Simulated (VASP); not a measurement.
Runs of VASP 6.6.1 on CsI. The structure is that of space group Pm-3m (No. 221), or close to it. The cells are those of the table. 

```csv
task,level,cell,cutoff (eV),grid for exact exchange (PRECFOCK),share of exact exchange,gap on the mesh (eV),pressure (GPa)
relaxation of the atoms,r2SCAN,"atoms relaxed from a = 4.578 Å, 2 atoms",500,-,-,4.57,0.3
single point,r2SCAN,"a = 4.547 Å, 2 atoms",550,-,-,4.59,0.6
single point,PBE0,"a = 4.609 Å, 2 atoms",400,Normal,0.25,5.46,(b)
single point,r2SCAN,"a = 4.670 Å, 2 atoms",550,-,-,4.36,-0.4
single point,r2SCAN,"a = 4.640 Å, 2 atoms",550,-,-,(c),-0.2
single point,r2SCAN,"a = 4.609 Å, 2 atoms",550,-,-,(a),0.0
single point,r2SCAN,"a = 4.578 Å, 2 atoms",550,-,-,4.57,0.3
single point,r2SCAN,"a = 4.699 Å, 2 atoms",550,-,-,4.30,-0.6
```

Alike in all rows: potentials or basis VASP PAW PBE potentials, release 64 (Cs_sv, I); no spin polarisation; k mesh 6 × 6 × 6; smearing fermi-dirac 0.02 eV.

**Question.** Estimate the missing entries.

**Answer.** (a) 4.50; (b) 0.1; (c) 4.43.

Caveats: the PAW data sets were made with another functional, which shifts forces and pressure a little; spin-orbit coupling is left out, which moves the levels of the heavy elements; the relaxation stopped at its first step, so nothing moved (at least some runs).

A k mesh can miss the band edges, and the runs leave out spin-orbit coupling on Cs, I.

Wall-clock times with 2 atoms in the input: r2SCAN single point (6 runs), 96 s to 2.3 min each on one MPI rank of Intel Xeon Platinum 8259CL (Skylake/Cascade Lake); r2SCAN relaxation, 2.1 min on one MPI rank of virtual AMD Turin; PBE0 single point, 20 min on one MPI rank of AMD EPYC 9R45 (Zen 5). Launch command: `mpirun -np 1 vasp_std > vasp.out`. Each time covers all that its run computed. The hosts were shared with other jobs, which can slow a run.
